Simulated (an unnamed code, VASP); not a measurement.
## Two plane-wave programs on AlNi

Contents of INCAR:

```
SYSTEM = AlNi
  PREC = Accurate
  ENCUT = 520
  EDIFF = 1E-6
  ISMEAR = 0
  SIGMA = 0.15
  LREAL = .False.
  LASPH = .True.
  NELM = 60
  ALGO = Fast
  ISIF = 2
  LWAVE = .False.
  LCHARG = .False.
  GGA = PE
  NBANDS = 14
```

File KPOINTS:

```
Automatic mesh
0
Gamma
  16 16 16
  0 0 0
```

Contents of POSCAR:

```
AlNi
1.0
    2.0426321469     -2.0425983450      0.0000000000
    2.1175955062      2.1175629448      0.0000000000
    0.0000000000      0.0000000000      2.9004437058
Al Ni
1 1
Direct
    0.0000000000      0.0000000000      0.0000000000
    0.5000000000      0.5000000000      0.5000000000
```

Input for the unnamed code:

```yaml
crystal:
  lattice:
    - [2.0426321469, -2.042598345, 0.0]
    - [2.1175955062, 2.1175629448, 0.0]
    - [0.0, 0.0, 2.9004437058]
  atoms:
    - { symbol: Al, position: [0.0, 0.0, 0.0] }
    - { symbol: Ni, position: [0.5, 0.5, 0.5] }
basis:
  ecutwfc: 520.0
kpoints:
  mp_grid: { grid: [16, 16, 16] }
hamiltonian:
  xc: pbe
  pseudopotentials: { kind: paw, paw: { folder: soft_1 } }
scf:
  occupations: { method: gaussian, width: 0.15 }
output:
  forces: true
  stress: true
  eigenvalues: true
```

Change from the starting cell: normal strain along x +0.0000, normal strain along y +0.0367.

Alike in both runs: task single point; functional PBE; k mesh 16 × 16 × 16; occupations gaussian, width 0.15 eV; no spin polarisation.

|  | VASP | unnamed code |
| --- | --- | --- |
| version | VASP 6.6.1 | unnamed code |
| potentials or method | VASP PAW PBE potentials, release 64 (Al, Ni) | scalar-relativistic, plane waves, PAW |
| plane-wave cutoff (eV) | 520 | 520 |
| valence electrons in the cell | 13 | 21 |

|  | VASP | unnamed code | unnamed code less VASP |
| --- | --- | --- | --- |
| gap on the k mesh at the Fermi level (eV) | none | none | - |
| pressure (GPa) | -5.4 | -5.2 | +0.13 |
| traceless stress, the component that is largest in VASP (GPa) | -1.10 | -1.07 | +0.028 |

A gap of «none» marks a metal or a gap that the smearing closes. With one functional, cell and mesh, what is left measures potentials, basis and numerics. VASP's potentials hold 13 valence electrons a cell and the unnamed code's 21, so a difference there can come from the potentials and not from the codes. The unnamed code's warnings: near symmetry operations not taken.

How long it took:

- unnamed code: 30 s of wall time on 2 threads of an Arm Neoverse N1, started by `dft run input.yaml --threads 2 --pin off --max-ram 4096MiB --backend cpu --events-out ev --progress --plain --runs-dir out`.

Each time is that of a single run on a shared host, so it is rough. A run may also have computed things that aren't shown. The unnamed code was a development build.
